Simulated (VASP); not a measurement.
# Hf (P6_3/mmc) in VASP: single point with r2SCAN

Aim: the single point of Hf with r2SCAN.

All numbers are computed with VASP 6.6.1; they aren't measurements. Logs are shortened: lines on timing, memory, paths and dates and some standing lists are left out, and cuts for length are marked.

### Step 1. The cell of the first run

Symmetry: P6_3/mmc, No. 194, hexagonal system. Conventional cell: a = 3.198 Å, b = 3.198 Å, c = 5.046 Å, α = 90.00°, β = 90.00°, γ = 120.00°. Within 4.1 Å of Hf (site symmetry -6m2) lie 12 Hf at 3.13 to 3.20 Å.

### Step 2. Single point, r2SCAN

Input file POSCAR:

```
Hf
1.0
    3.1980918775      0.0000000000      0.0000000000
   -1.5990459388      2.7696288096      0.0000000000
    0.0000000000      0.0000000000      5.0456249844
Hf
2
Direct
    0.3333333333      0.6666666667      0.2500000000
    0.6666666667      0.3333333333      0.7500000000
```

Input file INCAR.step1:

```
PREC = Accurate
ENCUT = 550
ISMEAR = 0
SIGMA = 0.1
LREAL = F
LASPH = T
NELM = 120
NBANDS = 17
GGA = PE
ALGO = Normal
EDIFF = 1E-5
LWAVE = T
LCHARG = F
GGA_COMPAT = F
```

Input file INCAR.step2:

```
PREC = Accurate
ENCUT = 550
EDIFF = 1E-6
ISMEAR = 0
SIGMA = 0.1
LREAL = F
LASPH = T
NELM = 120
ALGO = Normal
ISIF = 2
LWAVE = F
LCHARG = T
METAGGA = R2SCAN
LMIXTAU = T
LELF = T
LVHAR = T
NBANDS = 17
ISTART = 1
GGA_COMPAT = F
```

Input file KPOINTS:

```
Automatic mesh
0
Gamma
  15 15 8
```

Potentials or basis: VASP PAW PBE potentials, release 64 (Hf_pv).

On the command line:

```sh
> cat potpaw_PBE.64/Hf_pv/POTCAR > POTCAR
> cp INCAR.step1 INCAR
> mpirun -np 1 vasp_std > vasp.out
> cp INCAR.step2 INCAR
> mpirun -np 1 vasp_std > vasp.out
```

OUTCAR:

```text
PREC = Accurate
   ENCUT = 550
   EDIFF = 1E-6
   ISMEAR = 0
   LREAL = F
   LASPH = T
   NELM = 120
   ISIF = 2
   METAGGA = R2SCAN
   ISTART = 1

 ion  position               nearest neighbor table
   1  0.333  0.667  0.250-   2 3.13   2 3.13   2 3.13   2 3.13   2 3.13   2 3.13
   2  0.667  0.333  0.750-   1 3.13   1 3.13   1 3.13   1 3.13   1 3.13   1 3.13

  LATTYP: Found a hexagonal cell.
 ALAT       =     3.1980918775
 C/A-ratio  =     1.5776985708

  Lattice vectors:

 A1 = (   3.1980918775,   0.0000000000,   0.0000000000)
 A2 = (  -1.5990459388,   2.7696288096,   0.0000000000)
 A3 = (   0.0000000000,   0.0000000000,   5.0456249844)

Analysis of symmetry for initial positions (statically):
=====================================================================
 Subroutine PRICEL returns:
 Original cell was already a primitive cell.

 Routine SETGRP: Setting up the symmetry group for a
 hexagonal supercell.

 Subroutine GETGRP returns: Found 24 space group operations
 (whereof 12 operations were pure point group operations)
 out of a pool of 24 trial point group operations.

The static configuration has the point symmetry D_3d.
 The point group associated with its full space group is D_6h.

Analysis of symmetry for dynamics (positions and initial velocities):
=====================================================================
 Subroutine PRICEL returns:
 Original cell was already a primitive cell.

 Routine SETGRP: Setting up the symmetry group for a
 hexagonal supercell.

 Subroutine GETGRP returns: Found 24 space group operations
 (whereof 12 operations were pure point group operations)
 out of a pool of 24 trial point group operations.

The dynamic configuration has the point symmetry D_3d.
 The point group associated with its full space group is D_6h.

 Subroutine INISYM returns: Found 24 space group operations
 (whereof 12 operations are pure point group operations),
 and found     1 'primitive' translations

----------------------------------------------------------------------------------------

                                     Primitive cell

  volume of cell :      44.6918

  direct lattice vectors                    reciprocal lattice vectors
     3.198091878  0.000000000  0.000000000     0.312686451  0.180529607  0.000000000
    -1.599045939  2.769628810  0.000000000     0.000000000  0.361059214  0.000000000
     0.000000000  0.000000000  5.045624984     0.000000000  0.000000000  0.198191503

  length of vectors
     3.198091878  3.198091878  5.045624984     0.361059214  0.361059214  0.198191503

  position of ions in fractional coordinates (direct lattice)
     0.333333333  0.666666667  0.250000000
     0.666666667  0.333333333  0.750000000

  ion indices of the primitive-cell ions
   primitive index   ion index
                 1           1
                 2           2

----------------------------------------------------------------------------------------

 KPOINTS: Automatic mesh

Automatic generation of k-mesh.
 Grid dimensions read from file:
 generate k-points for:   15   15    8

 Generating k-lattice:

  Cartesian coordinates                     Fractional coordinates (reciprocal lattice)
     0.020845763  0.012035307  0.000000000     0.066666667  0.000000000  0.000000000
     0.000000000  0.024070614  0.000000000     0.000000000  0.066666667  0.000000000
     0.000000000  0.000000000  0.024773938     0.000000000  0.000000000  0.125000000

  Length of vectors
     0.024070614  0.024070614  0.024773938

  Shift w.r.t. Gamma in fractional coordinates (k-lattice)
     0.000000000  0.000000000  0.000000000

 Subroutine IBZKPT returns following result:
 ===========================================

 Found    135 irreducible k-points:

 Following reciprocal coordinates:
            Coordinates               Weight
  0.000000  0.000000  0.000000      1.000000
  0.066667  0.000000  0.000000      6.000000
  0.133333  0.000000  0.000000      6.000000
  0.200000  0.000000  0.000000      6.000000
  0.266667  0.000000  0.000000      6.000000
  0.333333  0.000000  0.000000      6.000000
[... 16 lines left out ...]
  0.333333  0.200000  0.000000     12.000000
  0.400000  0.200000  0.000000      6.000000
 [... further k-points ...]
   k-points           NKPTS =    135   k-points in BZ     NKDIM =    135   number of bands    NBANDS=     17
   number of dos      NEDOS =    301   number of ions     NIONS =      2
   total plane-waves  NPLWV =  23040
   dimension x,y,z NGX =    24 NGY =   24 NGZ =   40
   dimension x,y,z NGXF=    48 NGYF=   48 NGZF=   80
   ions per type =               2
   NGX,Y,Z   is equivalent  to a cutoff of  12.48, 12.48, 13.18 a.u.
   NGXF,Y,Z  is equivalent  to a cutoff of  24.95, 24.95, 26.36 a.u.
 SYSTEM =  unknown system
   PREC   = accura    normal or accurate (medium, high low for compatibility)
   ISTART =      1    job   : 0-new  1-cont  2-samecut
   ICHARG =      0    charge: 1-file 2-atom 10-const
   ISPIN  =      1    spin polarized calculation?
   LNONCOLLINEAR =      F non collinear calculations
   LSORBIT =      F    spin-orbit coupling
   LASPH  =      T    aspherical Exc in radial PAW
   ENCUT  =  550.0 eV  40.42 Ry    6.36 a.u.   6.12  6.12  9.65*2*pi/ulx,y,z
   NELM   =    120;   NELMIN=  2; NELMDL=  0     # of ELM steps
   EDIFF  = 0.1E-05   stopping-criterion for ELM
   LREAL  =      F    real-space projection
   EDIFFG = 0.1E-04   stopping-criterion for IOM
   NSW    =      0    number of steps for IOM
   IBRION =     -1    ionic relax: 0-MD 1-quasi-New 2-CG
   NFREE  =      0    steps in history (QN), initial steepest desc. (CG)
   ISIF   =      2    stress and relaxation
   ISYM   =      2    0-nonsym 1-usesym 2-fastsym
   POTIM  = 0.5000    time-step for ionic-motion
   TEBEG  =    0.0;   TEEND  =   0.0 temperature during run
   PSTRESS=    0.0 pullay stress
   NELECT =      20.0000    total number of electrons
   NUPDOWN=      -1.0000    fix difference up-down
   EMIN   =  10.00;   EMAX   =-10.00  energy-range for DOS
   EFERMI =   0.00;   METHOD = LEGACY
   ISMEAR =     0;   SIGMA  =   0.10  broadening in eV -4-tet -1-fermi 0-gaus
   EFERMI_NEDOS =   21; number of points for ismear=-14 and -15
   IALGO  =     38    algorithm
   IMIX   =      4    mixing-type and parameters
     AMIX     =   0.40;   BMIX     =  1.00
     AMIX_MAG =   1.60;   BMIX_MAG =  1.00
  volume/ion in A,a.u.               =      22.35       150.80
  Fermi-wavevector in a.u.,A,eV,Ry     =   1.252206  2.366326 21.334195  1.568019
  Thomas-Fermi vector in A             =   2.386117
   LORBIT       =      0    0 simple, 1 ext, 2 COOP (PROOUT), +10 PAW based schemes
   METAGGA = R2SCAN    functional components
   LHFCALC =     F    Hartree Fock is set to
   AEXX    =    0.0000 exact exchange contribution
   IVDW    =     0    specifies the selected vdW correction
   LEPSILON=     F    determine dielectric tensor
   LRPA    =     F    only Hartree local field effects (RPA)
 non-spin polarized calculation
 Gauss-broadening in eV      SIGMA  =   0.10
  energy-cutoff  :      550.00
  volume of cell :       44.69
 maximum number of plane-waves:      1326
   NGX = 13   NGY = 13   NGZ = 19

 number of electron      20.0000003 magnetization

 Free energy of the ion-electron system (eV)
  ---------------------------------------------------
  ext. energy  EPLUGINS =         0.00000000
  ---------------------------------------------------
  free energy    TOTEN  =       -90.30616376 eV

  energy without entropy =      -90.29992094  energy(sigma->0) =      -90.30304235

 E-fermi :   4.8569     XC(G=0): -12.1593

 val. band max:        4.8220878482   @ k =   0.2667   0.2000   0.5000
 cond. band min:       4.8701134952   @ k =   0.3333   0.3333   0.2500
 fundamental gap:      0.0480256471
 Fermi energy:         4.8568574651

 k-point     1 :       0.0000    0.0000    0.0000
  band No.  band energies     occupation
      1     -27.4121      2.00000
      2     -26.6390      2.00000
      3     -26.6390      2.00000
      4     -26.5099      2.00000
      5     -26.5078      2.00000
      6     -26.5078      2.00000
[... 9 lines left out ...]
     16       7.7480      0.00000
     17      10.5003      0.00000

 k-point     2 :       0.0667    0.0000    0.0000
  band No.  band energies     occupation
      1     -27.4000      2.00000
      2     -26.6644      2.00000
      3     -26.6476      2.00000
      4     -26.5347      2.00000
      5     -26.5154      2.00000
      6     -26.5111      2.00000
[... 9 lines left out ...]
     16       7.6092      0.00000
     17      10.6126      0.00000

 k-point     3 :       0.1333    0.0000    0.0000
  band No.  band energies     occupation
      1     -27.3649      2.00000
      2     -26.7362      2.00000
      3     -26.6713      2.00000
      4     -26.6092      2.00000
      5     -26.5319      2.00000
      6     -26.5208      2.00000
[... 9 lines left out ...]
     16       7.5368      0.00000
     17      10.8712      0.00000

 k-point     4 :       0.2000    0.0000    0.0000
  band No.  band energies     occupation
      1     -27.3098      2.00000
      2     -26.8424      2.00000
      3     -26.7156      2.00000
      4     -26.7049      2.00000
      5     -26.5595      2.00000
      6     -26.5361      2.00000
[... 9 lines left out ...]
     16       8.1226      0.00000
     17      11.1513      0.00000
[... 343 lines left out ...]
      1     -27.0951      2.00000
      2     -27.0684      2.00000
      3     -27.0237      2.00000
      4     -26.8378      2.00000
      5     -26.7087      2.00000
      6     -26.6923      2.00000
[... 9 lines left out ...]
     16      11.1727      0.00000
     17      11.4336      0.00000

 k-point    23 :       0.3333    0.2000    0.0000
  band No.  band energies     occupation
      1     -27.1480      2.00000
      2     -27.0243      2.00000
      3     -27.0012      2.00000
      4     -26.8955      2.00000
      5     -26.7604      2.00000
      6     -26.7195      2.00000
[... 9 lines left out ...]
     16      11.1571      0.00000
     17      12.0414      0.00000

 k-point    24 :       0.4000    0.2000    0.0000
  band No.  band energies     occupation
      1     -27.1664      2.00000
      2     -27.0174      2.00000
      3     -26.9686      2.00000
      4     -26.9236      2.00000
      5     -26.7876      2.00000
      6     -26.7288      2.00000
[... 9 lines left out ...]
     16      11.1507      0.00000
     17      11.6251      0.00000

 [... further k-points ...]

------------------------ aborting loop because EDIFF is reached ----------------------------------------

  FORCE on cell =-STRESS in cart. coord.  units (eV):
  Direction    XX          YY          ZZ          XY          YZ          ZX
  --------------------------------------------------------------------------------------
  -------------------------------------------------------------------------------------
  Total       -0.1523208     -0.1523208     -0.1807694      0.0000000      0.0000000      0.0000000
  in kB       -5.4606242     -5.4606242     -6.4804928      0.0000000      0.0000000      0.0000000
  external PRESSURE =      -5.8005804 kB  Pullay stress =       0.0000000 kB

 VOLUME and BASIS-vectors are now :
 -----------------------------------------------------------------------------
  energy-cutoff  :      550.00
  volume of cell :       44.69
      direct lattice vectors                 reciprocal lattice vectors
     3.198091878  0.000000000  0.000000000     0.312686451  0.180529607  0.000000000
    -1.599045939  2.769628810  0.000000000     0.000000000  0.361059214  0.000000000
     0.000000000  0.000000000  5.045624984     0.000000000  0.000000000  0.198191503

 POSITION                                       TOTAL-FORCE (eV/Angst)
 -----------------------------------------------------------------------------------
     -0.00000      1.84642      1.26141         0.000000      0.000000      0.000000
      1.59905      0.92321      3.78422        -0.000000      0.000000      0.000000
 -----------------------------------------------------------------------------------
    total drift:                               -0.000000      0.000000     -0.000000

  FREE ENERGIE OF THE ION-ELECTRON SYSTEM (eV)
  ---------------------------------------------------
  free  energy   TOTEN  =       -90.3061637621 eV

  energy  without entropy=      -90.2999209352  energy(sigma->0) =      -90.30304235
```

Wall time 3.3 min (1 thread of Intel Xeon (Emerald Rapids), shared host); peak memory 0.24 GiB.

What came out:

```
Free energy            : -90.3062 eV
Pressure               : -0.6 GPa
Band gap on the k mesh : zero (bands 10 and 11 overlap by 1.75 eV)
```

Stress tensor (GPa, compression positive):
```
-0.55  0.00  0.00
 0.00 -0.55  0.00
 0.00  0.00 -0.65
```

Levels at points of the mesh, in eV from the Fermi level:
| k point | band 8 | band 9 | band 10 | band 11 | band 12 | band 13 |
| --- | --- | --- | --- | --- | --- | --- |
| (0.00, 0.00, 0.00) | -3.86 | 0.41 | 1.31 | 1.31 | 1.64 | 2.19 |
| (0.00, 0.00, 0.50) | -5.70 | 0.15 | 0.15 | 1.21 | 1.21 | 1.21 |

Caveat: the PAW data sets were made with another functional, which shifts forces and pressure a little; spin-orbit coupling is left out, which moves the levels of the heavy elements.

The gap in the log of VASP goes by the Fermi energy; the results here count the filled bands.